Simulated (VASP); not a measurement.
# PtS2 in VASP: single point with PBE+D3(BJ)

Aim: the single point of PtS2 with PBE+D3(BJ).

Program: VASP 6.6.1. These are calculated values, not measurements. Logs are shortened: lines on timing, memory, paths and dates and some standing lists are left out, and cuts for length are marked.

## 1. The cell of the first run

The cell holds a sheet with vacuum, 3 atoms: a = 3.541 Å, b = 3.541 Å, c = 28.720 Å, α = 90.00°, β = 90.00°, γ = 120.00°.

## 2. Single point, PBE+D3(BJ)

INCAR reads:

```
SYSTEM = PtS2
ALGO = Normal ; DIPOL = 0.5 0.5 0.287
EDIFF = 1E-6 ; ENCUT = 400
GGA = PE ; GGA_COMPAT = .False.
IDIPOL = 3 ; ISIF = 2
ISMEAR = 0 ; IVDW = 12
LASPH = .True. ; LCHARG = .False.
LDIPOL = .True. ; LREAL = .False.
LWAVE = .False. ; NBANDS = 18
NELM = 120 ; NELMDL = -8
PREC = Accurate ; SIGMA = 0.03
```

KPOINTS reads:

```
k-points
0
Gamma
  12 12 1
  0 0 0
```

POSCAR reads:

```
PtS2
1.0
    3.5414559606      0.0000000000      0.0000000000
   -1.7707279803      3.0669908283      0.0000000000
    0.0000000000      0.0000000000     28.7200000024
S Pt
2 1
Direct
    0.3333333333      0.6666666667      0.2433204616
    0.6666666667      0.3333333333      0.3297993155
    0.0000000000      0.0000000000      0.2865598886
```

Potentials or basis: VASP PAW PBE potentials, release 64 (S, Pt).

The run is started by

```sh
cat potpaw_PBE.64/S/POTCAR potpaw_PBE.64/Pt/POTCAR > POTCAR
mpirun -np 1 vasp_std > vasp.out
```

OUTCAR:

```text
SYSTEM = PtS2
   EDIFF = 1E-6
   ENCUT = 400
   GGA = PE
   ISIF = 2
   ISMEAR = 0
   IVDW = 12
   LASPH = .True.
   LREAL = .False.
   NELM = 120
   NELMDL = -8
   PREC = Accurate
 IVDW          = 12

 ion  position               nearest neighbor table
   1  0.333  0.667  0.243-   3 2.39   3 2.39   3 2.39
   2  0.667  0.333  0.330-   3 2.39   3 2.39   3 2.39
   3  0.000  0.000  0.287-   2 2.39   2 2.39   2 2.39   1 2.39   1 2.39   1 2.39

  LATTYP: Found a hexagonal cell.
 ALAT       =     3.5414559606
 C/A-ratio  =     8.1096589431

  Lattice vectors:

 A1 = (   3.5414559606,   0.0000000000,   0.0000000000)
 A2 = (  -1.7707279803,   3.0669908283,   0.0000000000)
 A3 = (   0.0000000000,   0.0000000000,  28.7200000024)

Analysis of symmetry for initial positions (statically):
=====================================================================
 Subroutine PRICEL returns:
 Original cell was already a primitive cell.

 Routine SETGRP: Setting up the symmetry group for a
 hexagonal supercell.

 Subroutine GETGRP returns: Found 12 space group operations
 (whereof  6 operations were pure point group operations)
 out of a pool of 24 trial point group operations.

The static configuration has the point symmetry C_3v.
 The point group associated with its full space group is D_3d.

Analysis of symmetry for dynamics (positions and initial velocities):
=====================================================================
 Subroutine PRICEL returns:
 Original cell was already a primitive cell.

 Routine SETGRP: Setting up the symmetry group for a
 hexagonal supercell.

 Subroutine GETGRP returns: Found 12 space group operations
 (whereof  6 operations were pure point group operations)
 out of a pool of 24 trial point group operations.

The dynamic configuration has the point symmetry C_3v.
 The point group associated with its full space group is D_3d.

 Subroutine INISYM returns: Found 12 space group operations
 (whereof  6 operations are pure point group operations),
 and found     1 'primitive' translations

----------------------------------------------------------------------------------------

                                     Primitive cell

  volume of cell :     311.9455

  direct lattice vectors                    reciprocal lattice vectors
     3.541455961  0.000000000  0.000000000     0.282369740  0.163026246  0.000000000
    -1.770727980  3.066990828  0.000000000     0.000000000  0.326052491  0.000000000
     0.000000000  0.000000000 28.720000002     0.000000000  0.000000000  0.034818942

  length of vectors
     3.541455961  3.541455961 28.720000002     0.326052491  0.326052491  0.034818942

  position of ions in fractional coordinates (direct lattice)
     0.333333333  0.666666667  0.243320462
     0.666666667  0.333333333  0.329799315
     0.000000000  0.000000000  0.286559889

  ion indices of the primitive-cell ions
   primitive index   ion index
                 1           1
                 2           2
                 3           3

----------------------------------------------------------------------------------------

 KPOINTS: k-points

Automatic generation of k-mesh.
 Grid dimensions read from file:
 generate k-points for:   12   12    1

 Generating k-lattice:

  Cartesian coordinates                     Fractional coordinates (reciprocal lattice)
     0.023530812  0.013585520  0.000000000     0.083333333  0.000000000  0.000000000
     0.000000000  0.027171041  0.000000000     0.000000000  0.083333333  0.000000000
     0.000000000  0.000000000  0.034818942     0.000000000  0.000000000  1.000000000

  Length of vectors
     0.027171041  0.027171041  0.034818942

  Shift w.r.t. Gamma in fractional coordinates (k-lattice)
     0.000000000  0.000000000  0.000000000

 Subroutine IBZKPT returns following result:
 ===========================================

 Found     19 irreducible k-points:

 Following reciprocal coordinates:
            Coordinates               Weight
  0.000000  0.000000  0.000000      1.000000
  0.083333  0.000000  0.000000      6.000000
  0.166667  0.000000  0.000000      6.000000
  0.250000 -0.000000  0.000000      6.000000
  0.333333  0.000000  0.000000      6.000000
  0.416667 -0.000000  0.000000      6.000000
[... 11 lines left out ...]
  0.333333  0.250000  0.000000     12.000000
  0.333333  0.333333  0.000000      2.000000
   k-points           NKPTS =     19   k-points in BZ     NKDIM =     19   number of bands    NBANDS=     18
   number of dos      NEDOS =    301   number of ions     NIONS =      3
   total plane-waves  NPLWV = 110592
   dimension x,y,z NGX =    24 NGY =   24 NGZ =  192
   dimension x,y,z NGXF=    48 NGYF=   48 NGZF=  384
   ions per type =               2   1
   NGX,Y,Z   is equivalent  to a cutoff of  11.27, 11.27, 11.11 a.u.
   NGXF,Y,Z  is equivalent  to a cutoff of  22.53, 22.53, 22.23 a.u.
 SYSTEM =  PtS2
   PREC   = accura    normal or accurate (medium, high low for compatibility)
   ISTART =      0    job   : 0-new  1-cont  2-samecut
   ICHARG =      2    charge: 1-file 2-atom 10-const
   ISPIN  =      1    spin polarized calculation?
   LNONCOLLINEAR =      F non collinear calculations
   LSORBIT =      F    spin-orbit coupling
   LASPH  =      T    aspherical Exc in radial PAW
   ENCUT  =  400.0 eV  29.40 Ry    5.42 a.u.   5.78  5.78 46.84*2*pi/ulx,y,z
   NELM   =    120;   NELMIN=  2; NELMDL= -8     # of ELM steps
   EDIFF  = 0.1E-05   stopping-criterion for ELM
   LREAL  =      F    real-space projection
   EDIFFG = 0.1E-04   stopping-criterion for IOM
   NSW    =      0    number of steps for IOM
   IBRION =     -1    ionic relax: 0-MD 1-quasi-New 2-CG
   NFREE  =      0    steps in history (QN), initial steepest desc. (CG)
   ISIF   =      2    stress and relaxation
   ISYM   =      2    0-nonsym 1-usesym 2-fastsym
   POTIM  = 0.5000    time-step for ionic-motion
   TEBEG  =    0.0;   TEEND  =   0.0 temperature during run
   PSTRESS=    0.0 pullay stress
   NELECT =      22.0000    total number of electrons
   NUPDOWN=      -1.0000    fix difference up-down
   EMIN   =  10.00;   EMAX   =-10.00  energy-range for DOS
   EFERMI =   0.00;   METHOD = LEGACY
   ISMEAR =     0;   SIGMA  =   0.03  broadening in eV -4-tet -1-fermi 0-gaus
   EFERMI_NEDOS =   21; number of points for ismear=-14 and -15
   IALGO  =     38    algorithm
   IMIX   =      4    mixing-type and parameters
     AMIX     =   0.40;   BMIX     =  1.00
     AMIX_MAG =   1.60;   BMIX_MAG =  1.00
  volume/ion in A,a.u.               =     103.98       701.70
  Fermi-wavevector in a.u.,A,eV,Ry     =   0.676378  1.278169  6.224491  0.457487
  Thomas-Fermi vector in A             =   1.753673
   LORBIT       =      0    0 simple, 1 ext, 2 COOP (PROOUT), +10 PAW based schemes
   GGA     = PE    functional components
   LHFCALC =     F    Hartree Fock is set to
   AEXX    =    0.0000 exact exchange contribution
   IVDW    =    12    specifies the selected vdW correction
   LEPSILON=     F    determine dielectric tensor
   LRPA    =     F    only Hartree local field effects (RPA)
 non-spin polarized calculation
 Gauss-broadening in eV      SIGMA  =   0.03
  energy-cutoff  :      400.00
  volume of cell :      311.95
 maximum number of plane-waves:      5708
 NGX is ok and might be reduce to    24

 dipolmoment           0.000000      0.000000     -0.000000 electrons x Angstroem

 number of electron      21.9999994 magnetization

 dipolmoment           0.000000      0.000000      0.000001 electrons x Angstroem

 Free energy of the ion-electron system (eV)
  ---------------------------------------------------
  ext. energy  EPLUGINS =         0.00000000
  ---------------------------------------------------
  free energy    TOTEN  =       -15.45241174 eV

  energy without entropy =      -15.45241174  energy(sigma->0) =      -15.45241174

 E-fermi :  -3.9948     XC(G=0):  -2.3405

 val. band max:       -4.2003146308   @ k =   0.1667   0.1667   0.0000
 cond. band min:      -2.3744260887   @ k =   0.2500  -0.0000   0.0000
 fundamental gap:      1.8258885421
 Fermi energy:        -3.9947600748

 k-point     1 :       0.0000    0.0000    0.0000
  band No.  band energies     occupation
      1     -18.2230      2.00000
      2     -16.0223      2.00000
      3      -9.7256      2.00000
      4      -9.7256      2.00000
      5      -9.4546      2.00000
      6      -7.0634      2.00000
[... 10 lines left out ...]
     17       2.1158      0.00000
     18       2.5148      0.00000

 k-point     2 :       0.0833    0.0000    0.0000
  band No.  band energies     occupation
      1     -18.1355      2.00000
      2     -16.0406      2.00000
      3      -9.7208      2.00000
      4      -9.6712      2.00000
      5      -9.3736      2.00000
      6      -7.1971      2.00000
[... 10 lines left out ...]
     17       2.3786      0.00000
     18       2.6608      0.00000

 k-point     3 :       0.1667    0.0000    0.0000
  band No.  band energies     occupation
      1     -17.8838      2.00000
      2     -16.0911      2.00000
      3      -9.6873      2.00000
      4      -9.5265      2.00000
      5      -9.1431      2.00000
      6      -7.6406      2.00000
[... 10 lines left out ...]
     17       2.8149      0.00000
     18       2.8918      0.00000

 k-point     4 :       0.2500   -0.0000    0.0000
  band No.  band energies     occupation
      1     -17.5040      2.00000
      2     -16.1598      2.00000
      3      -9.6211      2.00000
      4      -9.3500      2.00000
      5      -8.8676      2.00000
      6      -8.2488      2.00000
[... 270 lines left out ...]
      4      -9.3046      2.00000
      5      -8.7461      2.00000
      6      -7.9467      2.00000
[... 10 lines left out ...]
     17       5.1255      0.00000
     18       5.1830      0.00000

 k-point    18 :       0.3333    0.2500    0.0000
  band No.  band energies     occupation
      1     -16.3777      2.00000
      2     -16.2881      2.00000
      3      -9.8884      2.00000
      4      -9.3371      2.00000
      5      -8.8598      2.00000
      6      -7.7495      2.00000
[... 10 lines left out ...]
     17       5.2233      0.00000
     18       5.6582      0.00000

 k-point    19 :       0.3333    0.3333    0.0000
  band No.  band energies     occupation
      1     -16.2982      2.00000
      2     -16.2982      2.00000
      3      -9.5497      2.00000
      4      -9.3541      2.00000
      5      -9.3541      2.00000
      6      -7.6484      2.00000
[... 10 lines left out ...]
     17       5.2698      0.00000
     18       5.3771      0.00000

------------------------ aborting loop because EDIFF is reached ----------------------------------------

 vacuum level on the upper side and lower side of the slab       (xc-potential included)        -0.008        -0.008

 Edisp (eV)   -0.82767

 E8    (eV) :    -0.3564

  FORCE on cell =-STRESS in cart. coord.  units (eV):
  Direction    XX          YY          ZZ          XY          YZ          ZX
  --------------------------------------------------------------------------------------
  -------------------------------------------------------------------------------------
  Total      -0.17782    -0.17782    -0.12013    -0.00000    -0.00000     0.00000
  in kB      -0.91328    -0.91328    -0.61699    -0.00000    -0.00000     0.00000
  external pressure =       -0.81 kB  Pullay stress =        0.00 kB

 VOLUME and BASIS-vectors are now :
 -----------------------------------------------------------------------------
  energy-cutoff  :      400.00
  volume of cell :      311.95
      direct lattice vectors                 reciprocal lattice vectors
     3.541455961  0.000000000  0.000000000     0.282369740  0.163026246  0.000000000
    -1.770727980  3.066990828  0.000000000     0.000000000  0.326052491  0.000000000
     0.000000000  0.000000000 28.720000002     0.000000000  0.000000000  0.034818942

 POSITION                                       TOTAL-FORCE (eV/Angst)
 -----------------------------------------------------------------------------------
     -0.00000      2.04466      6.98816         0.000000      0.000000      0.038921
      1.77073      1.02233      9.47184         0.000000      0.000000     -0.038921
      0.00000      0.00000      8.23000         0.000000      0.000000      0.000000
 -----------------------------------------------------------------------------------
    total drift:                               -0.000000     -0.000000      0.000028

  FREE ENERGIE OF THE ION-ELECTRON SYSTEM (eV)
  ---------------------------------------------------
  free  energy   TOTEN  =       -16.2800825793 eV

  energy  without entropy=      -16.2800825793  energy(sigma->0) =      -16.28008258

 vacuum level on the upper side and lower side of the slab         2.138         2.138
```

Wall time 1.9 min (1 thread of Intel Xeon 8481C, shared host); peak memory 0.35 GiB.

Results:

* Free energy: -16.2801 eV
* Largest force: 0.039 eV/Å
* Band gap on the k mesh: 1.83 eV (least direct gap 1.97 eV)
* Dispersion energy per atom: -0.276 eV

Forces on the atoms (eV/Å):
```
S    0.000  0.000  0.039
S    0.000  0.000 -0.039
Pt   0.000  0.000  0.000
```

Caveat: spin-orbit coupling is left out, which moves the levels of the heavy elements.
